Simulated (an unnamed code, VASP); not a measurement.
## One calculation of Be2C, two programs

```
CELL_PARAMETERS angstrom
0.00000 2.15047 2.15047
2.15047 0.00000 2.15047
2.15047 2.15047 0.00000
ATOMIC_POSITIONS crystal
C 0.00000 0.00000 0.00000
Be 0.75000 0.75000 0.75000
Be 0.25000 0.25000 0.25000
```

Change from the starting cell: volume scaled by 0.98.

Alike in both runs: task single point; functional PBEsol; k mesh 11 × 11 × 11; occupations fermi-dirac, width 0.05 eV; no spin polarisation.

|  | VASP | unnamed code |
| --- | --- | --- |
| version | VASP 6.6.1 | unnamed code |
| potentials or method | VASP PAW PBE potentials, release 64 (C, Be), cutoff 600 eV | all-electron LAPW, scalar-relativistic |

|  | VASP | unnamed code | unnamed code less VASP |
| --- | --- | --- | --- |
| gap on the k mesh at the Fermi level (eV) | 1.17 | 1.18 | +0.011 |
| least direct gap on the mesh (eV) | 4.12 | 4.13 | +0.005 |
| pressure (GPa) | 2.0 | 1.2 | -0.76 |

VASP's potentials were made for PBE, not for PBEsol. The unnamed code ran all-electron here, and VASP with PAW potentials.

Run times:

- unnamed code: 6.6 s of wall time on 2 threads of an AMD EPYC 7571, started by `dft run input.yaml --threads 2 --pin off --max-ram 8192MiB --backend cpu --events-out ev --progress --plain --runs-dir out`.

Each time is that of a single run on a host shared with other jobs, which can slow it. A run may also have computed things that aren't shown. The unnamed code was a development build. These times show the scale of the cost.
